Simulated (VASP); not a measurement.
# GaN (P6_3mc) in VASP: single point with PBE+D3(BJ)

Aim: the single point of GaN with PBE+D3(BJ).

Everything below comes from runs of VASP 6.6.1. Logs are shortened: lines on timing, memory, paths and dates and some standing lists are left out, and cuts for length are marked.

## Step 1: The cell of the first run

It takes space group P6_3mc (No. 186, hexagonal). Conventional cell: a = 3.189 Å, b = 3.189 Å, c = 5.192 Å, α = 90.00°, β = 90.00°, γ = 120.00°. Within 2.6 Å of Ga (site symmetry 3m) lie 4 N at 1.95 to 1.96 Å. Within 2.6 Å of N (site symmetry 3m) lie 4 Ga at 1.95 to 1.96 Å.

## Step 2: Single point, PBE+D3(BJ)

Contents of INCAR:

```
ALGO = Normal
EDIFF = 1E-6
ENCUT = 600
GGA = PE
GGA_COMPAT = False
ISIF = 2
ISMEAR = 0
IVDW = 12
LASPH = True
LCHARG = False
LREAL = False
LWAVE = False
NBANDS = 26
NELM = 120
PREC = Accurate
SIGMA = 0.1
```

Contents of KPOINTS:

```
k-points
0
Gamma
  6 6 4
```

Contents of POSCAR:

```
GaN
1.0
    3.1889305100      0.0000000000      0.0000000000
   -1.5944652600      2.7616946700      0.0000000000
    0.0000000000      0.0000000000      5.1923570600
Ga N
2 2
Direct
    0.6666666900      0.3333333400      0.4990837000
    0.3333333400      0.6666666900      0.9990837000
    0.6666666900      0.3333333400      0.8759163000
    0.3333333400      0.6666666900      0.3759163000
```

Potentials or basis: VASP PAW PBE potentials, release 64 (Ga_d, N).

On the command line:

```bash
cat potpaw_PBE.64/Ga_d/POTCAR potpaw_PBE.64/N/POTCAR > POTCAR
mpirun -np 1 vasp_std > vasp.out
```

OUTCAR:

```text
EDIFF = 1E-6
   ENCUT = 600
   GGA = PE
   ISIF = 2
   ISMEAR = 0
   IVDW = 12
   LASPH = True
   LREAL = False
   NELM = 120
   PREC = Accurate
 IVDW          = 12

 ion  position               nearest neighbor table
   1  0.667  0.333  0.499-   4 1.95   4 1.95   4 1.95   3 1.96
   2  0.333  0.667  0.999-   3 1.95   3 1.95   3 1.95   4 1.96
   3  0.667  0.333  0.876-   2 1.95   2 1.95   2 1.95   1 1.96
   4  0.333  0.667  0.376-   1 1.95   1 1.95   1 1.95   2 1.96

  LATTYP: Found a hexagonal cell.
 ALAT       =     3.1889305100
 C/A-ratio  =     1.6282440284

  Lattice vectors:

 A1 = (   3.1889305100,   0.0000000000,   0.0000000000)
 A2 = (  -1.5944652600,   2.7616946700,   0.0000000000)
 A3 = (   0.0000000000,   0.0000000000,   5.1923570600)

Analysis of symmetry for initial positions (statically):
=====================================================================
 Subroutine PRICEL returns:
 Original cell was already a primitive cell.

 Routine SETGRP: Setting up the symmetry group for a
 hexagonal supercell.

 Subroutine GETGRP returns: Found 12 space group operations
 (whereof  6 operations were pure point group operations)
 out of a pool of 24 trial point group operations.

The static configuration has the point symmetry C_3v.
 The point group associated with its full space group is C_6v.

Analysis of symmetry for dynamics (positions and initial velocities):
=====================================================================
 Subroutine PRICEL returns:
 Original cell was already a primitive cell.

 Routine SETGRP: Setting up the symmetry group for a
 hexagonal supercell.

 Subroutine GETGRP returns: Found 12 space group operations
 (whereof  6 operations were pure point group operations)
 out of a pool of 24 trial point group operations.

The dynamic configuration has the point symmetry C_3v.
 The point group associated with its full space group is C_6v.

 Subroutine INISYM returns: Found 12 space group operations
 (whereof  6 operations are pure point group operations),
 and found     1 'primitive' translations

----------------------------------------------------------------------------------------

                                     Primitive cell

  volume of cell :      45.7283

  direct lattice vectors                    reciprocal lattice vectors
[... 84 lines left out ...]
   LASPH  =      T    aspherical Exc in radial PAW
   ENCUT  =  600.0 eV  44.10 Ry    6.64 a.u.   6.37  6.37 10.37*2*pi/ulx,y,z
   NELM   =    120;   NELMIN=  2; NELMDL= -5     # of ELM steps
   EDIFF  = 0.1E-05   stopping-criterion for ELM
   LREAL  =      F    real-space projection
   EDIFFG = 0.1E-04   stopping-criterion for IOM
   NSW    =      0    number of steps for IOM
   IBRION =     -1    ionic relax: 0-MD 1-quasi-New 2-CG
   NFREE  =      0    steps in history (QN), initial steepest desc. (CG)
   ISIF   =      2    stress and relaxation
   ISYM   =      2    0-nonsym 1-usesym 2-fastsym
   POTIM  = 0.5000    time-step for ionic-motion
   TEBEG  =    0.0;   TEEND  =   0.0 temperature during run
   PSTRESS=    0.0 pullay stress
   NELECT =      36.0000    total number of electrons
   NUPDOWN=      -1.0000    fix difference up-down
   EMIN   =  10.00;   EMAX   =-10.00  energy-range for DOS
   EFERMI =   0.00;   METHOD = LEGACY
   ISMEAR =     0;   SIGMA  =   0.10  broadening in eV -4-tet -1-fermi 0-gaus
   EFERMI_NEDOS =   21; number of points for ismear=-14 and -15
   IALGO  =     38    algorithm
   IMIX   =      4    mixing-type and parameters
     AMIX     =   0.40;   BMIX     =  1.00
     AMIX_MAG =   1.60;   BMIX_MAG =  1.00
  volume/ion in A,a.u.               =      11.43        77.15
  Fermi-wavevector in a.u.,A,eV,Ry     =   1.511636  2.856578 31.089905  2.285044
  Thomas-Fermi vector in A             =   2.621667
   LORBIT       =      0    0 simple, 1 ext, 2 COOP (PROOUT), +10 PAW based schemes
   GGA     = PE    functional components
   LHFCALC =     F    Hartree Fock is set to
   AEXX    =    0.0000 exact exchange contribution
   IVDW    =    12    specifies the selected vdW correction
   LEPSILON=     F    determine dielectric tensor
   LRPA    =     F    only Hartree local field effects (RPA)
 non-spin polarized calculation
 Gauss-broadening in eV      SIGMA  =   0.10
  energy-cutoff  :      600.00
  volume of cell :       45.73
 maximum number of plane-waves:      1550
 NGX is ok and might be reduce to    28

 number of electron      35.9999997 magnetization

 Free energy of the ion-electron system (eV)
  ---------------------------------------------------
  ext. energy  EPLUGINS =         0.00000000
  ---------------------------------------------------
  free energy    TOTEN  =       -24.30452970 eV

  energy without entropy =      -24.30452970  energy(sigma->0) =      -24.30452970

 E-fermi :   5.7583     XC(G=0): -11.6641

 val. band max:        5.3103781112   @ k =   0.0000   0.0000   0.0000
 cond. band min:       7.2164995967   @ k =   0.0000   0.0000   0.0000
 fundamental gap:      1.9061214855
 Fermi energy:         5.7582695480

 k-point     1 :       0.0000    0.0000    0.0000
  band No.  band energies     occupation
      1     -10.6616      2.00000
      2      -9.7445      2.00000
      3      -8.1287      2.00000
      4      -8.1136      2.00000
      5      -8.1136      2.00000
      6      -8.0525      2.00000
[... 598 lines left out ...]
     25      19.3104      0.00000
     26      19.3136      0.00000

------------------------ aborting loop because EDIFF is reached ----------------------------------------

 Edisp (eV)   -1.01557

 E8    (eV) :    -0.4114

  FORCE on cell =-STRESS in cart. coord.  units (eV):
  Direction    XX          YY          ZZ          XY          YZ          ZX
  --------------------------------------------------------------------------------------
  -------------------------------------------------------------------------------------
  Total       0.38388     0.38388     0.42002    -0.00000     0.00000     0.00000
  in kB      13.45004    13.45003    14.71617    -0.00000     0.00000     0.00000
  external pressure =       13.87 kB  Pullay stress =        0.00 kB

 VOLUME and BASIS-vectors are now :
 -----------------------------------------------------------------------------
  energy-cutoff  :      600.00
  volume of cell :       45.73
      direct lattice vectors                 reciprocal lattice vectors
     3.188930510  0.000000000  0.000000000     0.313584757  0.181048255  0.000000000
    -1.594465260  2.761694670  0.000000000     0.000000000  0.362096509  0.000000000
     0.000000000  0.000000000  5.192357060     0.000000000  0.000000000  0.192590761

 POSITION                                       TOTAL-FORCE (eV/Angst)
 -----------------------------------------------------------------------------------
      1.59447      0.92056      2.59142        -0.000000      0.000000      0.006563
     -0.00000      1.84113      5.18760         0.000000     -0.000000      0.006563
      1.59447      0.92056      4.54807        -0.000000     -0.000000     -0.006563
     -0.00000      1.84113      1.95189        -0.000000      0.000000     -0.006563
 -----------------------------------------------------------------------------------
    total drift:                               -0.000049     -0.000017     -0.000498

  FREE ENERGIE OF THE ION-ELECTRON SYSTEM (eV)
  ---------------------------------------------------
  free  energy   TOTEN  =       -25.3201041930 eV

  energy  without entropy=      -25.3201041930  energy(sigma->0) =      -25.32010419
```

OSZICAR:

```text
N       E                     dE             d eps       ncg     rms          rms(c)
DAV:   1     0.304082901783E+03    0.30408E+03   -0.19213E+04  1180   0.282E+03
DAV:   2     0.116838478735E+02   -0.29240E+03   -0.27692E+03  1164   0.522E+02
DAV:   3    -0.269961368274E+02   -0.38680E+02   -0.38164E+02  1362   0.153E+02
DAV:   4    -0.282981390876E+02   -0.13020E+01   -0.12965E+01  1254   0.302E+01
DAV:   5    -0.283233332421E+02   -0.25194E-01   -0.25173E-01  1360   0.405E+00    0.109E+01
DAV:   6    -0.242201435984E+02    0.41032E+01   -0.98642E+00  1814   0.496E+01    0.302E+00
DAV:   7    -0.243227631374E+02   -0.10262E+00   -0.14604E+00  1154   0.956E+00    0.269E+00
DAV:   8    -0.243187429097E+02    0.40202E-02   -0.14771E-01  1780   0.530E+00    0.813E-01
DAV:   9    -0.243039958944E+02    0.14747E-01   -0.48887E-02  1776   0.380E+00    0.350E-01
DAV:  10    -0.243045721026E+02   -0.57621E-03   -0.44565E-03  1158   0.454E-01    0.617E-02
DAV:  11    -0.243045300276E+02    0.42075E-04   -0.46502E-04  1594   0.407E-01    0.417E-02
DAV:  12    -0.243045297389E+02    0.28868E-06   -0.52463E-05  1214   0.584E-02    0.283E-02
DAV:  13    -0.243045298270E+02   -0.88089E-07   -0.36805E-05  1692   0.638E-02    0.232E-02
DAV:  14    -0.243045297036E+02    0.12339E-06   -0.56747E-06  1130   0.183E-02
   1 F= -.25320104E+02 E0= -.25320104E+02  d E =-.154568E-11
```

Run time: 69 s. Hardware: 1 thread of Intel Xeon 8259CL, shared host; peak memory 0.19 GiB.

Results:

* Free energy: -25.3201 eV
* Pressure: 1.4 GPa
* Largest force: 0.007 eV/Å
* Band gap on the k mesh: 1.91 eV
* Dispersion energy per atom: -0.254 eV

Forces on the atoms (eV/Å):
```
Ga   0.000  0.000  0.007
Ga   0.000  0.000  0.007
N    0.000  0.000 -0.007
N    0.000  0.000 -0.007
```

Levels at points of the mesh, in eV from the valence-band top:
| k point | band 15 | band 16 | band 17 | band 18 | band 19 | band 20 | band 21 | band 22 |
| --- | --- | --- | --- | --- | --- | --- | --- | --- |
| (0.00, 0.00, 0.00) | -1.03 | -0.04 | 0.00 | 0.00 | 1.91 | 4.24 | 9.19 | 9.89 |
| (0.50, 0.00, 0.00) | -4.19 | -2.74 | -2.19 | -1.00 | 5.06 | 5.55 | 6.05 | 8.58 |
| (0.00, 0.00, 0.50) | -0.53 | -0.53 | -0.53 | -0.53 | 4.24 | 4.24 | 8.46 | 8.46 |
| (0.50, 0.00, 0.50) | -1.94 | -1.94 | -1.89 | -1.89 | 4.40 | 4.40 | 7.75 | 7.75 |
